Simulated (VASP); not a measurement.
# Y4I (I4/mmm) in VASP: notebook, part 2 of 2

VASP 6.6.1. The steps go on from the part before.

## (4) Relaxation of cell and atoms, PBE

INCAR

```
SYSTEM = Y4I
  PREC = Accurate
  ENCUT = 600
  EDIFF = 1E-6
  ISMEAR = 0
  SIGMA = 0.1
  LREAL = .False.
  LASPH = .True.
  NELM = 100
  ALGO = Normal
  ISIF = 3
  LWAVE = .False.
  LCHARG = .False.
  GGA = PE
  IBRION = 2
  NSW = 90
  EDIFFG = -0.04
```

KPOINTS

```
Automatic mesh
0
Gamma
  6 6 6
  0 0 0
```

POSCAR

```
Y4I
1.0
   -2.5203669500      2.5203669500      4.8013727400
    2.5203669500     -2.5203669500      4.8013727400
    2.5203669500      2.5203669500     -4.8013727400
Y I
4 1
Direct
    0.7556089200      0.7556089200      0.0000000000
    0.5000000000      0.0000000000      0.5000000000
    0.0000000000      0.5000000000      0.5000000000
    0.2443910800      0.2443910800      0.0000000000
    0.0000000000      0.0000000000      0.0000000000
```

Potentials or basis: VASP PAW PBE potentials, release 64 (Y_sv, I).

On the command line:

```
$ cat potpaw_PBE.64/Y_sv/POTCAR potpaw_PBE.64/I/POTCAR > POTCAR
$ mpirun -np 1 vasp_std > vasp.out
```

OUTCAR:

```text
SYSTEM = Y4I
   PREC = Accurate
   ENCUT = 600
   EDIFF = 1E-6
   ISMEAR = 0
   LREAL = .False.
   LASPH = .True.
   NELM = 100
   ISIF = 3
   GGA = PE
   IBRION = 2
   NSW = 90
   EDIFFG = -0.04

 ion  position               nearest neighbor table
   1  0.756  0.756  0.000-   5 2.35   3 3.44   2 3.44   2 3.44   3 3.44   3 3.52   2 3.52   2 3.52
                             3 3.52   4 3.57   4 3.57   4 3.57   4 3.57
   2  0.500  0.000  0.500-   5 2.52   5 2.52   4 3.44   4 3.44   1 3.44   1 3.44   4 3.52   4 3.52
                             1 3.52   1 3.52   3 3.56   3 3.56   3 3.56   3 3.56
   3  0.000  0.500  0.500-   5 2.52   5 2.52   4 3.44   4 3.44   1 3.44   1 3.44   4 3.52   1 3.52
                             1 3.52   4 3.52   2 3.56   2 3.56   2 3.56   2 3.56
   4  0.244  0.244  0.000-   5 2.35   3 3.44   2 3.44   3 3.44   2 3.44   2 3.52   3 3.52   2 3.52
                             3 3.52   1 3.57   1 3.57   1 3.57   1 3.57
   5  0.000  0.000  0.000-   1 2.35   4 2.35   3 2.52   2 2.52   3 2.52   2 2.52

  LATTYP: Found a body centered tetragonal cell.
 ALAT       =     5.0407339000
 C/A-ratio  =     1.9050292419

  Lattice vectors:

 A1 = (  -2.5203669500,   2.5203669500,   4.8013727400)
 A2 = (   2.5203669500,  -2.5203669500,   4.8013727400)
 A3 = (   2.5203669500,   2.5203669500,  -4.8013727400)

Analysis of symmetry for initial positions (statically):
=====================================================================
 Subroutine PRICEL returns:
 Original cell was already a primitive cell.

 Routine SETGRP: Setting up the symmetry group for a
 body centered tetragonal supercell.

 Subroutine GETGRP returns: Found 16 space group operations
 (whereof 16 operations were pure point group operations)
 out of a pool of 16 trial point group operations.

The static configuration has the point symmetry D_4h.

Analysis of symmetry for dynamics (positions and initial velocities):
=====================================================================
 Subroutine PRICEL returns:
 Original cell was already a primitive cell.

 Routine SETGRP: Setting up the symmetry group for a
 body centered tetragonal supercell.

 Subroutine GETGRP returns: Found 16 space group operations
 (whereof 16 operations were pure point group operations)
 out of a pool of 16 trial point group operations.

[... 128 lines left out ...]
  Fermi-wavevector in a.u.,A,eV,Ry     =   1.224092  2.313198 20.386971  1.498400
  Thomas-Fermi vector in A             =   2.359179
   LORBIT       =      0    0 simple, 1 ext, 2 COOP (PROOUT), +10 PAW based schemes
   GGA     = PE    functional components
   LHFCALC =     F    Hartree Fock is set to
   AEXX    =    0.0000 exact exchange contribution
   IVDW    =     0    specifies the selected vdW correction
   LEPSILON=     F    determine dielectric tensor
   LRPA    =     F    only Hartree local field effects (RPA)
 conjugate gradient relaxation of ions
 non-spin polarized calculation
 Gauss-broadening in eV      SIGMA  =   0.10
  energy-cutoff  :      600.00
  volume of cell :      122.00
 maximum number of plane-waves:      4090
   NGX = 23   NGY = 23   NGZ = 23

--------------------------------------- Ionic step        1  -------------------------------------------

 number of electron      51.0000000 magnetization

 Free energy of the ion-electron system (eV)
  ---------------------------------------------------
  ext. energy  EPLUGINS =         0.00000000
  ---------------------------------------------------
  free energy    TOTEN  =       -20.18624821 eV

  energy without entropy =      -20.17273343  energy(sigma->0) =      -20.17949082

 E-fermi :   5.6112     XC(G=0): -10.5159

 val. band max:        5.5938389808   @ k =   0.5000   0.1667   0.0000
 cond. band min:       5.6488995258   @ k =   0.3333   0.1667   0.1667
 fundamental gap:      0.0550605450
 Fermi energy:         5.6111652673

 k-point     1 :       0.0000    0.0000    0.0000
  band No.  band energies     occupation
      1     -36.3607      2.00000
      2     -36.2830      2.00000
      3     -36.0986      2.00000
      4     -36.0569      2.00000
      5     -17.2386      2.00000
      6     -17.2153      2.00000
[... 893 lines left out ...]
  FREE ENERGIE OF THE ION-ELECTRON SYSTEM (eV)
  ---------------------------------------------------
  free  energy   TOTEN  =       -27.0027738125 eV

  energy  without entropy=      -26.9748427111  energy(sigma->0) =      -26.98880826

[... ionic steps 4 to 14 ...]

--------------------------------------- Ionic step       15  -------------------------------------------

 number of electron      51.0000004 magnetization

------------------------ aborting loop because EDIFF is reached ----------------------------------------
[... 73 lines left out ...]
--------------------------------------- Ionic step       17  -------------------------------------------

 number of electron      51.0000003 magnetization

 Free energy of the ion-electron system (eV)
  ---------------------------------------------------
  ext. energy  EPLUGINS =         0.00000000
  ---------------------------------------------------
  free energy    TOTEN  =       -27.70298465 eV

  energy without entropy =      -27.66901876  energy(sigma->0) =      -27.68600171

 E-fermi :   3.6202     XC(G=0):  -9.2388

 val. band max:        3.6006890451   @ k =   0.3333   0.1667   0.1667
 cond. band min:       3.6336944587   @ k =   0.5000   0.5000   0.1667
 fundamental gap:      0.0330054136
 Fermi energy:         3.6201514794

 k-point     1 :       0.0000    0.0000    0.0000
  band No.  band energies     occupation
      1     -39.3184      2.00000
      2     -39.3009      2.00000
      3     -39.1271      2.00000
      4     -39.1264      2.00000
      5     -19.3803      2.00000
      6     -19.3803      2.00000
[... 815 lines left out ...]
  FREE ENERGIE OF THE ION-ELECTRON SYSTEM (eV)
  ---------------------------------------------------
  free  energy   TOTEN  =       -27.7029846492 eV

  energy  without entropy=      -27.6690187622  energy(sigma->0) =      -27.68600171

 reached required accuracy - stopping structural energy minimisation
```

OSZICAR:

```text
N       E                     dE             d eps       ncg     rms          rms(c)
DAV:   1     0.342792926847E+03    0.34279E+03   -0.27506E+04  1800   0.181E+03
DAV:   2     0.122510045859E+02   -0.33054E+03   -0.32380E+03  2108   0.420E+02
DAV:   3    -0.184885676560E+02   -0.30740E+02   -0.29912E+02  2780   0.769E+01
[... 196 lines left out ...]
DAV:   4    -0.277030384655E+02    0.24316E-03   -0.27111E-03  2294   0.297E-01    0.927E-02
DAV:   5    -0.277029730956E+02    0.65370E-04   -0.61550E-04  2540   0.158E-01    0.505E-02
DAV:   6    -0.277029801056E+02   -0.70099E-05   -0.81730E-05  2498   0.457E-02    0.291E-02
DAV:   7    -0.277029850073E+02   -0.49017E-05   -0.94142E-06  2440   0.210E-02    0.969E-03
DAV:   8    -0.277029846492E+02    0.35809E-06   -0.23135E-06  1684   0.962E-03
  17 F= -.27702985E+02 E0= -.27686002E+02  d E =-.129880E-01
```

CONTCAR:

```text
Y4I
   1.00000000000000
    -2.9826864419367540    2.9826864419367540    4.7683711501545654
     2.9826864419367540   -2.9826864419367540    4.7683711501545654
     2.9826864419367540    2.9826864419367540   -4.7683711501545654
  Y               I
     4     1
Direct
     0.6890023558654664    0.6890023558654664    0.0000000000000000
     0.5000000000000000    0.0000000000000000    0.5000000000000000
     0.0000000000000000    0.5000000000000000    0.5000000000000000
     0.3109976441345336    0.3109976441345336    1.0000000000000000
     0.0000000000000000    0.0000000000000000    0.0000000000000000

  0.00000000E+00  0.00000000E+00  0.00000000E+00
  0.00000000E+00  0.00000000E+00  0.00000000E+00
  0.00000000E+00  0.00000000E+00  0.00000000E+00
  0.00000000E+00  0.00000000E+00  0.00000000E+00
  0.00000000E+00  0.00000000E+00  0.00000000E+00
```

Run time: 32 min. Hardware: 1 thread of Intel Xeon Platinum 8488C (Sapphire Rapids), shared host; peak memory 0.45 GiB.

What came out:

* Free energy: -27.7030 eV
* Relaxed volume: 33.94 Å³/atom
* Relaxed cell: a = 6.366 Å, b = 6.366 Å, c = 6.366 Å, α = 124.12°, β = 124.12°, γ = 82.99°
* Space group after relaxing (to 0.1 Å): I4/mmm (No. 139)
* Energy gained by relaxing: 1503.3 meV/atom
* Ionic steps: 17
* Pressure after relaxing: 0.0 GPa
* Largest force after relaxing: 0.014 eV/Å
* Band gap on the k mesh: zero (an odd number of electrons rules out a gap without spin polarisation)

Forces on the atoms (eV/Å):
```
Y    0.000  0.000  0.014
Y    0.000  0.000  0.000
Y    0.000  0.000  0.000
Y    0.000  0.000 -0.014
I    0.000  0.000  0.000
```

The path:
```tsv
step	energy change (eV)	largest force (eV/Å)	pressure (GPa)	volume (Å³)
1	0.0000	9.5958	44.73	122.00
2	-3.0145	0.1925	-6.83	284.02
3	-6.8165	0.0978	-1.15	182.43
4	-6.8520	0.0493	-0.38	178.99
5	-6.8711	0.0559	1.04	173.43
6	-6.8714	0.0308	0.72	174.57
7	-7.0947	0.3462	-1.36	180.19
8	-7.1106	0.4781	-1.86	181.94
9	-7.2047	0.8416	-0.05	173.65
10	-7.2076	0.9402	0.40	171.90
11	-7.2906	0.7158	0.75	169.42
12	-7.3881	0.0950	2.23	162.11
13	-7.4466	0.0268	1.38	164.56
14	-7.5036	0.2118	-0.13	170.36
15	-7.5037	0.1981	-0.08	170.12
16	-7.5131	0.1141	-0.03	169.91
17	-7.5167	0.0142	0.04	169.69
```

Final structure:
```yaml
crystal:
  lattice:
    - [-2.98269, 2.98269, 4.76837]
    - [2.98269, -2.98269, 4.76837]
    - [2.98269, 2.98269, -4.76837]
  atoms:
    - { symbol: Y, position: [0.68900, 0.68900, 0.00000] }
    - { symbol: Y, position: [0.50000, 0.00000, 0.50000] }
    - { symbol: Y, position: [0.00000, 0.50000, 0.50000] }
    - { symbol: Y, position: [0.31100, 0.31100, 0.00000] }
    - { symbol: I, position: [0.00000, 0.00000, 0.00000] }
```

Caveat: the volume moved by over 15 % at a fixed basis, so the end points are rough; spin-orbit coupling is left out, which moves the levels of the heavy elements.

## (5) Single point, PBE

This run uses another cell than the first one, of 33.95 Å³/atom.

INCAR

```
SYSTEM = Y4I
PREC = Accurate
ENCUT = 520
EDIFF = 1E-7
ISMEAR = 0
SIGMA = 0.1
LREAL = .FALSE.
LASPH = .TRUE.
NELM = 60
ALGO = Normal
ISIF = 2
LWAVE = .FALSE.
LCHARG = .FALSE.
GGA = PE
NBANDS = 34
```

KPOINTS

```
regular mesh
0
G
  10 10 10
  0 0 0
```

POSCAR

```
Y4I
1.0
   -2.9824047107      2.9824047107      4.7710503851
    2.9824047107     -2.9824047107      4.7710503851
    2.9824047107      2.9824047107     -4.7710503851
Y I
4 1
Direct
    0.6892382914      0.6892382914      0.0000000000
    0.5000000000      0.0000000000      0.5000000000
    0.0000000000      0.5000000000      0.5000000000
    0.3107617086      0.3107617086      0.0000000000
    0.0000000000      0.0000000000      0.0000000000
```

On the command line:

```
$ cat potpaw_PBE.64/Y_sv/POTCAR potpaw_PBE.64/I/POTCAR > POTCAR
$ mpirun -np 1 vasp_std > vasp.out
```

Run time: 9.2 min. Hardware: 1 thread of Intel Xeon Platinum 8488C (Sapphire Rapids), shared host; peak memory 0.67 GiB.

Results (log left out):

```
Free energy            : -27.7083 eV
Pressure               : 0.0 GPa
Band gap on the k mesh : zero (an odd number of electrons rules out a gap without spin polarisation)
```

Levels at points of the mesh, in eV from the Fermi level:
| k point | band 22 | band 23 | band 24 | band 25 | band 26 | band 27 | band 28 | band 29 | band 30 | band 31 |
| --- | --- | --- | --- | --- | --- | --- | --- | --- | --- | --- |
| (0.00, 0.00, 0.00) | -1.11 | -0.55 | -0.31 | -0.31 | 0.23 | 1.18 | 1.23 | 1.23 | 1.62 | 1.62 |
| (0.50, 0.00, 0.00) | -1.44 | -0.59 | -0.30 | -0.22 | -0.13 | 0.53 | 0.74 | 1.13 | 1.49 | 1.98 |
| (0.50, 0.50, 0.00) | -0.78 | -0.74 | -0.49 | -0.14 | -0.13 | 0.61 | 0.70 | 1.30 | 1.69 | 1.86 |
| (0.50, 0.50, 0.50) | -1.12 | -1.11 | -0.38 | 0.04 | 0.04 | 0.97 | 1.18 | 1.18 | 1.27 | 1.60 |

Caveat: spin-orbit coupling is left out, which moves the levels of the heavy elements.

## (6) Summary

| task | cell | k mesh | cutoff (eV) | gap on the mesh (eV) | pressure (GPa) | largest force (eV/Å) |
| --- | --- | --- | --- | --- | --- | --- |
| single point | a = 5.980 Å, angles 130.1, 130.1, 73.2°, 5 atoms, atomic positions A | 6 × 6 × 6 | 520 | none | 44.7 | 9.60 |
| single point | a = 6.378 Å, angles 124.1, 124.1, 83.0°, 5 atoms, atomic positions B | 6 × 6 × 6 | 520 | none | -0.2 | 0.01 |
| relaxation of cell and atoms | relaxed from a = 5.980 Å, angles 130.1, 130.1, 73.2°, 5 atoms, atomic positions A | 6 × 6 × 6 | 600 | none | 0.0 | 0.01 |
| single point | a = 6.368 Å, angles 124.1, 124.1, 83.0°, 5 atoms, atomic positions C | 10 × 10 × 10 | 520 | none | 0.0 | - |

Alike in all rows: level PBE; potentials or basis VASP PAW PBE potentials, release 64 (Y_sv, I); no spin polarisation; smearing gaussian 0.1 eV.

Caveats: spin-orbit coupling is left out, which moves the levels of the heavy elements; the stress differs along the axes, from 36 to 63 GPa (at least some runs); forces of over 1 eV/Å act on the atoms, so gaps and moduli don't describe the material at rest (at least some runs); the volume moved by over 15 % at a fixed basis, so the end points are rough (at least some runs).

Total energies depend on the potentials used, so only differences within one code and one set of settings carry meaning.

The gap in the log of VASP goes by the Fermi energy; the results here count the filled bands.